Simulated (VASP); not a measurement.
Write the native input for VASP 6.6.1 that does the following.

| Property | Result |
| --- | --- |
| Task | single point |
| Functional | PBE |
| Potentials or basis | VASP PAW PBE potentials, release 64 (Zn, Cd, S, O) |
| Cutoff | 520 eV |
| k mesh | 6 × 6 × 2 |
| Occupations | gaussian, width 0.1 eV |
| Spin | collinear spin, ferromagnetic start |
| Starting moments | [0.0, 0.0, 0.0, 0.0, 0.0, 1.0] μB |
| Dipole correction | no |
| Further INCAR settings | ALGO = Normal; EDIFF = 1e-07; NBANDS = 43 |

The structure of ZnCd3SO lies in POSCAR:

```
ZnCd3SO
1.0
    4.2192250900      0.0000000000      0.0000000000
   -2.1096125500      3.6539561200      0.0000000000
    0.0000000000      0.0000000000      7.5491275100
Zn Cd S O
1 3 1 1
Direct
    0.0000000000      0.0000000000      0.8620499800
    0.0000000000      0.0000000000      0.1289185400
    0.3333333300      0.6666666700      0.2697227100
    0.6666666700      0.3333333300      0.2697227100
    0.0000000000      0.0000000000      0.5550737900
    0.0000000000      0.0000000000      0.3239389700
```

The cell was generated, and may not be a known phase.

One way to write it, as run:

INCAR

```
SYSTEM = ZnCd3SO
  ALGO = Normal
  EDIFF = 1E-7
  ENCUT = 520
  GGA = PE
  ISIF = 2
  ISMEAR = 0
  ISPIN = 2
  LASPH = .TRUE.
  LCHARG = .FALSE.
  LORBIT = 11
  LREAL = .FALSE.
  LWAVE = .FALSE.
  MAGMOM = 0 0 0 0 0 1
  NBANDS = 43
  NELM = 150
  PREC = Accurate
  SIGMA = 0.1
```

KPOINTS

```
k-points
0
G
  6 6 2
  0 0 0
```

Potentials or basis: VASP PAW PBE potentials, release 64 (Zn, Cd, S, O).

Launch:

```sh
$ cat potpaw_PBE.64/Zn/POTCAR potpaw_PBE.64/Cd/POTCAR potpaw_PBE.64/S/POTCAR potpaw_PBE.64/O/POTCAR > POTCAR
$ mpirun -np 1 vasp_std > vasp.out
```

It gave:

```
Pressure                                              : 69.8 GPa
Largest force                                         : 40.973 eV/Å
Band gap on the k mesh                                : zero (filled and empty bands overlap)
Net moment                                            : 0.00 μB per cell
Valence electrons inside the program's atomic spheres : Zn 10.93; Cd 11.61, 10.68 (each value once); S 3.63; O 5.33
```

Caveat: the k points lie up to 0.42 Å⁻¹ apart, too coarse for converged energies and pressures of a metal; forces of over 1 eV/Å act on the atoms, so gaps and moduli don't describe the material at rest.

It took 2.1 min on 1 thread of Intel(R) Xeon(R) 6975P-C (Granite Rapids), on a shared host, peak memory 0.33 GiB.
